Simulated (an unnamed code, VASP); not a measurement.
# CoSi: VASP beside the unnamed code

```
Co Si
1.0
     4.38583    0.00000    0.00000
     0.00000    4.38583    0.00000
     0.00000    0.00000    4.38583
Co Si
4 4
Direct
  0.12590 0.12590 0.12590
  0.34706 0.86061 0.66435
  0.66435 0.34706 0.86061
  0.86061 0.66435 0.34706
  0.83680 0.83680 0.83680
  0.65281 0.16271 0.35204
  0.35204 0.65281 0.16271
  0.16271 0.35204 0.65281
```

Change from the starting cell: mode 10 (256.4 1/cm) frozen in, largest displacement -0.150 Å.

Alike in both runs: task single point; functional PBEsol; k mesh 10 × 10 × 10; occupations gaussian, width 0.15 eV; no spin polarisation.

```csv
,VASP,unnamed code
version,VASP 6.6.1,unnamed code
potentials or method,"VASP PAW PBE potentials, release 64 (Co, Si)","scalar-relativistic, plane waves, PAW"
plane-wave cutoff (eV),520,420
valence electrons in the cell,52,84
```

```tsv
	VASP	unnamed code	unnamed code less VASP
gap on the k mesh at the Fermi level (eV)	none	none	-
pressure (GPa)	2.1	1.9	-0.21
traceless stress, the component that is largest in VASP (GPa)	-0.53	-0.55	-0.018
rms of the force components (eV/Å)	0.701	0.702	+0.0010
```

VASP's potentials were made for PBE, not for PBEsol. Atom by atom the forces differ by 0.007 eV/Å (rms over components). A gap of «none» marks a metal or a gap that the smearing closes. VASP's potentials hold 52 valence electrons a cell and the unnamed code's 84, so a difference there can come from the potentials and not from the codes.

Cost of the runs:

|  | VASP | unnamed code |
| --- | --- | --- |
| wall time | not given | 39 s |
| run on | 1 core | 2 threads |
| processor | virtual AMD Turin | Arm Neoverse V2 |
| launch command | `mpirun -np 1 vasp_std > vasp.out` | `dft run input.yaml --threads 2 --pin off --max-ram 5120MiB --backend cpu --events-out ev --progress --plain --runs-dir out` |

Each time is that of a single run on a host shared with other jobs, which can slow it. A run may also have computed things that aren't shown. The unnamed code was a development build. These times show the scale of the cost.
